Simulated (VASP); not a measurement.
Crystal: ErCl.

```xyz
2
Lattice="3.6908 0.0000 0.0000 0.0000 3.6908 0.0000 0.0000 0.0000 4.0970" Properties=species:S:1:pos:R:3 pbc="T T T"
Er    1.8454    1.8454    2.0485
Cl    0.0000    0.0000    0.0000
```

The cell was generated, and may not be a known phase.

- Program: VASP 6.6.1
- Task: relaxation of cell and atoms
- Functional: PBE
- Potentials or basis: VASP PAW PBE potentials, release 64 (Er, Cl)
- Cutoff: 690 eV
- k mesh: 6 × 6 × 4
- Occupations: gaussian, width 0.1 eV
- Spin: no spin polarisation

At the start: pressure -2.6 GPa; volume 27.90 Å³/atom.

Q: How do energy, volume and symmetry change on relaxing?

A: Over 6 steps the energy falls by 55.8 meV/atom and the volume is 22.63 Å³/atom (-18.9 %); space group P4/mmm (No. 123, to 0.1 Å) before and after.

The path:
| step | energy change (eV) | largest force (eV/Å) | pressure (GPa) | volume (Å³) |
| --- | --- | --- | --- | --- |
| 1 | 0.0000 | 0.0000 | -2.56 | 55.81 |
| 2 | -0.0569 | 0.0000 | -2.01 | 52.28 |
| 3 | -0.1028 | 0.0000 | -0.89 | 47.88 |
| 4 | -0.0327 | 0.0000 | 4.76 | 39.79 |
| 5 | -0.1102 | 0.0000 | -0.36 | 46.30 |
| 6 | -0.1115 | 0.0000 | 0.06 | 45.27 |

Final structure:
```xyz
2
Lattice="3.3849 0.0000 0.0000 0.0000 3.3849 0.0000 0.0000 0.0000 3.9507" Properties=species:S:1:pos:R:3 pbc="T T T"
Er    1.6925    1.6925    1.9753
Cl    0.0000    0.0000    0.0000
```

Caveat: the k points lie up to 0.40 Å⁻¹ apart in the final cell, too coarse for converged energies and pressures of a metal; the volume moved by over 15 % at a fixed basis, so the end points are rough; an odd number of electrons without spin polarisation forces a metal; a magnetic or distorted state may lie lower; the run has no spin polarisation; semilocal functionals describe open f shells poorly, which spoils levels, moments and volumes.

Run time: the PBE cell relaxation behind this (2 atoms in its input) needed 28 min (wall time) on 4 MPI ranks of AMD EPYC 7R43 (Zen 3). The command was `mpirun -np 4 vasp_std > vasp.out`. The host was shared with other jobs.
